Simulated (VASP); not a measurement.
Here is a VASP 6.6.1 calculation.

File POSCAR:

```
Mg2C3
1.0
    2.4155000000     -2.3500000000      0.0000000000
    2.4155000000      2.3500000000      0.0000000000
   -1.2270700000      0.0000000000      4.8332800000
Mg C
2 3
Direct
    0.8087000000      0.8087000000      0.2011000000
    0.1913000000      0.1913000000      0.7989000000
    0.2989000000      0.2989000000      0.2615000000
    0.7011000000      0.7011000000      0.7385000000
    0.5000000000      0.5000000000      0.5000000000
```

INCAR.step1

```
SYSTEM = Mg2C3
PREC = Accurate
ENCUT = 920
ISMEAR = 0
SIGMA = 0.1
LREAL = .FALSE.
LASPH = .TRUE.
NELM = 120
GGA = PE
ALGO = Normal
EDIFF = 1E-5
LWAVE = .TRUE.
LCHARG = .FALSE.
GGA_COMPAT = .FALSE.
IBRION = 2
ISIF = 3
EDIFFG = -0.005
NELMIN = 4
NSW = 100
```

Contents of INCAR.step2:

```
SYSTEM = Mg2C3
PREC = Accurate
ENCUT = 920
EDIFF = 1E-7
ISMEAR = 0
SIGMA = 0.1
LREAL = .FALSE.
LASPH = .TRUE.
NELM = 120
ALGO = Normal
ISIF = 3
LWAVE = .FALSE.
LCHARG = .FALSE.
METAGGA = R2SCAN
LMIXTAU = .TRUE.
IBRION = 2
NSW = 100
EDIFFG = -0.05
ISTART = 1
GGA_COMPAT = .FALSE.
NELMIN = 4
```

KPOINTS

```
Automatic mesh
0
G
  6 6 4
  0 0 0
```

Potentials or basis: VASP PAW PBE potentials, release 64 (Mg_sv, C).

Launch:

```console
$ cat potpaw_PBE.64/Mg_sv/POTCAR potpaw_PBE.64/C/POTCAR > POTCAR
$ cp INCAR.step1 INCAR
$ mpirun -np 1 vasp_std > vasp.out
$ cp INCAR.step2 INCAR
$ mpirun -np 1 vasp_std > vasp.out
```

Predict the band gap on the k mesh.

2.04 eV (least direct gap 2.79 eV).

Predict the space group after relaxing (to 0.1 Å).

C2/m (No. 12).

Predict the relaxed volume.

10.86 Å³/atom.

Estimate the relaxed cell.

a = 3.357 Å, b = 3.357 Å, c = 4.973 Å, α = 100.14°, β = 100.14°, γ = 88.52°.

Forces on the atoms (eV/Å):
```
Mg   0.033  0.000 -0.020
Mg  -0.033  0.000  0.020
C    0.039  0.000 -0.001
C   -0.039  0.000  0.001
C    0.000  0.000  0.000
```

Caveat: the PAW data sets were made with another functional, which shifts forces and pressure a little; the relaxation stopped at a loose force limit of 0.05 eV/Å, so its end isn't a converged minimum. A k mesh can miss the band edges.

Timing: the r2SCAN cell relaxation behind this (5 atoms in its input) took 20 min on one MPI rank of Intel Xeon 6975P-C (Granite Rapids). The host was shared with other jobs.
